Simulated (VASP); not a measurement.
Write the native input for VASP 6.6.1 that does the following.

```yaml
Task: single point
Functional: PBEsol
Dispersion: D3(BJ)
Potentials_or_basis: VASP PAW PBE potentials, release 64 (Se, Pt)
Cutoff: 400 eV
k_mesh: 12 × 12 × 1
Occupations: gaussian, width 0.03 eV
Spin: no spin polarisation
Dipole_correction: yes
Further_INCAR_settings: ALGO = Normal; EDIFF = 1e-06; NBANDS = 18; NELMDL = -8
```

The structure of PtSe2 lies in POSCAR:

```
PtSe2
1.0
    3.6665793862      0.0000000000      0.0000000000
   -1.8332896931      3.1753508935      0.0000000000
    0.0000000000      0.0000000000     29.0400000030
Se Pt
2 1
Direct
    0.3333333333      0.6666666667      0.2409842879
    0.6666666667      0.3333333333      0.3313297617
    0.0000000000      0.0000000000      0.2861570248
```

The input as run:

INCAR

```
SYSTEM = PtSe2
ALGO = Normal
DIPOL = 0.5 0.5 0.286
EDIFF = 1E-6
ENCUT = 400
GGA = PS
GGA_COMPAT = .False.
IDIPOL = 3
ISIF = 2
ISMEAR = 0
IVDW = 12
LASPH = .True.
LCHARG = .False.
LDIPOL = .True.
LREAL = .False.
LWAVE = .False.
NBANDS = 18
NELM = 120
NELMDL = -8
PREC = Accurate
SIGMA = 0.03
```

KPOINTS

```
k-points
0
Gamma
  12 12 1
  0 0 0
```

Potentials or basis: VASP PAW PBE potentials, release 64 (Se, Pt).

Run with:

```sh
$ cat potpaw_PBE.64/Se/POTCAR potpaw_PBE.64/Pt/POTCAR > POTCAR
$ mpirun -np 1 vasp_std > vasp.out
```

It gave:

| Property | Result |
| --- | --- |
| Largest force | 0.013 eV/Å |
| Band gap on the k mesh | 1.38 eV (least direct gap 1.70 eV) |
| Dispersion energy per atom | -0.237 eV |

Caveat: the PAW data sets were made with another functional, which shifts forces and pressure a little; spin-orbit coupling is left out, which moves the levels of the heavy elements.

Run time: 2.2 min on 1 thread of Intel Xeon 8481C (shared host), peak memory 0.34 GiB.
